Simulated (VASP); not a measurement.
Hf: single point with PBEsol

Crystal: Hf.

```
Hf
1.0
     2.99977    0.00000    0.00000
    -1.49988    2.59788    0.00000
     0.00000    0.00000    4.82165
Hf
2
Direct
  0.33333 0.66667 0.25000
  0.66667 0.33333 0.75000
```

```
Program             : VASP 6.6.1
Task                : single point
Functional          : PBEsol
Potentials or basis : VASP PAW PBE potentials, release 64 (Hf_pv)
Cutoff              : 500 eV
k mesh              : 9 × 9 × 5
Occupations         : gaussian, width 0.05 eV
Spin                : no spin polarisation
```

The pressure is 19.6 GPa. The band gap on the k mesh is zero (bands 10 and 11 overlap by 1.51 eV).

Stress tensor (GPa, compression positive):
```
19.67  0.00  0.00
 0.00 19.67  0.00
 0.00  0.00 19.51
```

Levels at points of the mesh, in eV from the Fermi level:
| k point | band 7 | band 8 | band 9 | band 10 | band 11 | band 12 | band 13 | band 14 |
| --- | --- | --- | --- | --- | --- | --- | --- | --- |
| (0.00, 0.00, 0.00) | -7.99 | -4.37 | 1.17 | 1.17 | 1.26 | 1.31 | 2.15 | 2.15 |

It took 13 s on 1 thread of Intel Xeon 8481C (shared host), peak memory 0.16 GiB.

Caveat: the cell stands under pressure; the PAW data sets were made with another functional, which shifts forces and pressure a little; spin-orbit coupling is left out, which moves the levels of the heavy elements.
